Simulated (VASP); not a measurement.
Input of a VASP 6.6.1 run:

File INCAR:

```
PREC = Accurate
ENCUT = 520
EDIFF = 1E-6
ISMEAR = -1
SIGMA = 0.01
LREAL = Auto
LASPH = True
NELM = 200
ALGO = Normal
ISIF = 2
LWAVE = False
LCHARG = False
ISPIN = 2
MAGMOM = 0 0.01 0.02 0 0 0.01 0.02 0.01 0 0.01 0.02 0 0 0.01 0.02 0 0.05 0 0 0 0 0 0.02 0.01 0 0 0 0 0.01 0.01 0 0 0
LORBIT = 11
NUPDOWN = 1.0
GGA = PE
NBANDS = 92
GGA_COMPAT = False
```

File KPOINTS:

```
Automatic mesh
0
Gamma
  1 1 1
```

POSCAR

```
AlSi16C16
1.0
    6.1879230296      0.0000000560      0.0000000000
   -3.0939615633      5.3588985123      0.0000000000
    0.0000000000      0.0000000000     10.1287833600
Si C Al
16 16 1
Direct
    0.3367025040      0.1636986694      0.9514113785
    0.1681490712      0.3320709935      0.4350300319
   -0.0254557293     -0.0261195664      0.6762665709
   -0.0038108695     -0.0068595401      0.1905283307
    0.3349809669      0.6709225206      0.9534406823
    0.1702869434      0.8384966532      0.4357109372
   -0.0109007302      0.5111727827      0.6792872325
   -0.0028137976      0.5030285125      0.1908408971
    0.8291876074      0.1651935860      0.9535330081
    0.6616619506      0.3298496104      0.4357240137
    0.5028065218     -0.0027551818      0.6833104683
    0.5005745136     -0.0004051156      0.1984101270
    0.8340060917      0.6662743058      0.9525553467
    0.6655131298      0.8346698973      0.4398937073
    0.5262297747      0.5252964648      0.6764226439
    0.5070922699      0.5040593082      0.1905421956
    0.3312844607      0.1693416650      0.7496617005
    0.1670208328      0.3332316233      0.2476832275
    0.0002663392     -0.0002815948      0.4953732134
   -0.0006990342     -0.0017668797      0.0023975522
    0.3301220886      0.6651112602      0.7498617261
    0.1690218493      0.8342229228      0.2508476584
   -0.0014687916      0.5016833132      0.4971317013
   -0.0007671899      0.5009479500      0.0035032449
    0.8348873222      0.1699949462      0.7497536491
    0.6659637088      0.3311679277      0.2508592215
    0.4992357370      0.0008546649      0.4980415110
    0.5006693513     -0.0005299305      0.0075620227
    0.8357766251      0.6645391192      0.7519649331
    0.6657296732      0.8345131781      0.2526247969
    0.5005114955      0.4999422150      0.4954621397
    0.5020570292      0.5010020742      0.0024658581
    0.1672335157      0.3325644607      0.8132484930
```

Potentials or basis: VASP PAW PBE potentials, release 64 (Si, C, Al).

Command:

```bash
$ cat potpaw_PBE.64/Si/POTCAR potpaw_PBE.64/C/POTCAR potpaw_PBE.64/Al/POTCAR > POTCAR
$ mpirun -np 1 vasp_gam > vasp.out
```

Q: Predict the pressure.

A: 11.8 GPa.

Q: What does it give for the largest force?

A: 0.023 eV/Å.

Forces on the atoms (eV/Å):
```
Si   0.001 -0.001  0.001
Si   0.001  0.004  0.007
Si   0.005  0.012  0.011
Si   0.000  0.004 -0.001
Si  -0.004 -0.005  0.001
Si   0.002 -0.002  0.005
Si   0.007 -0.005  0.010
Si   0.003 -0.003  0.001
Si   0.000  0.004 -0.004
Si   0.000  0.003  0.008
Si   0.001  0.004  0.008
Si  -0.003  0.003  0.007
Si   0.002 -0.003 -0.011
Si  -0.001 -0.003  0.004
Si  -0.007 -0.001  0.002
Si  -0.002 -0.002  0.000
C    0.015 -0.018  0.000
C   -0.004  0.000  0.005
C    0.000 -0.002  0.012
C    0.000  0.005 -0.012
C   -0.005  0.016 -0.007
C   -0.007 -0.003 -0.010
C    0.002 -0.004 -0.001
C    0.000  0.000 -0.013
C   -0.015 -0.007  0.002
C   -0.001  0.008 -0.010
C    0.007 -0.003 -0.005
C    0.004 -0.003  0.009
C   -0.007  0.002  0.002
C    0.002  0.001 -0.014
C    0.002 -0.001  0.010
C   -0.005 -0.004 -0.015
Al   0.007  0.004 -0.003
```

Caveat: the k points lie up to 1.17 Å⁻¹ apart, too coarse for converged energies, forces and pressures; the total moment is fixed, so each spin has its own Fermi level and the state may be an excited one.

Run time: the PBE single point behind this (33 atoms in its input) needed 6.2 min (wall time) on one MPI rank of Intel Xeon 8259CL. The host was shared with other jobs.
